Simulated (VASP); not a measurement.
Input of a VASP 6.6.1 run:

INCAR

```
SYSTEM = As
PREC     = Accurate       ! precision mode
ENCUT    = 510            ! plane-wave cutoff, eV
EDIFF    = 1E-6           ! SCF threshold, eV
ISMEAR   = 0              ! smearing method
SIGMA    = 0.01           ! smearing width, eV
LREAL    = .False.        ! projectors in reciprocal space
LASPH    = .True.         ! aspherical terms in the spheres
NELM     = 120            ! most SCF steps
ALGO     = Normal         ! electronic algorithm
ISIF     = 2              ! what is computed and relaxed
LWAVE    = .False.        ! write WAVECAR
LCHARG   = .False.        ! write CHGCAR
GGA      = PE             ! functional
IVDW     = 12             ! dispersion correction
NBANDS   = 38             ! bands
GGA_COMPAT= .False.
```

The input KPOINTS:

```
Automatic mesh
0
Gamma
  10 10 8
  0 0 0
```

The input POSCAR:

```
As
1.0
    1.8709701826     -5.4115389085      0.0000000000
    1.8709701826      5.4115389085      0.0000000000
    0.0000000000      0.0000000000      4.2851748451
As
4
Direct
    0.1127112876      0.8872887124      0.0552772092
    0.6127112876      0.3872887124      0.4447227908
    0.8872887124      0.1127112876      0.9447227908
    0.3872887124      0.6127112876      0.5552772092
```

Potentials or basis: VASP PAW PBE potentials, release 64 (As_d).

Command:

```bash
$ cat potpaw_PBE.64/As_d/POTCAR > POTCAR
$ mpirun -np 1 vasp_std > vasp.out
```

Problem. Estimate the band gap on the k mesh.

Solution. Zero (bands 30 and 31 overlap by 0.28 eV).

Problem. What does it give for the largest force?

Solution. 0.016 eV/Å.

Forces in eV/Å, atoms in the order of the input:
```
As   0.000 -0.014 -0.008
As   0.000 -0.014  0.008
As   0.000  0.014  0.008
As   0.000  0.014 -0.008
```

The PBE+D3(BJ) single point behind this (4 atoms in its input) took 8.3 min (wall time) on one MPI rank of AMD EPYC 7R43 (Zen 3). The host was shared with other jobs.
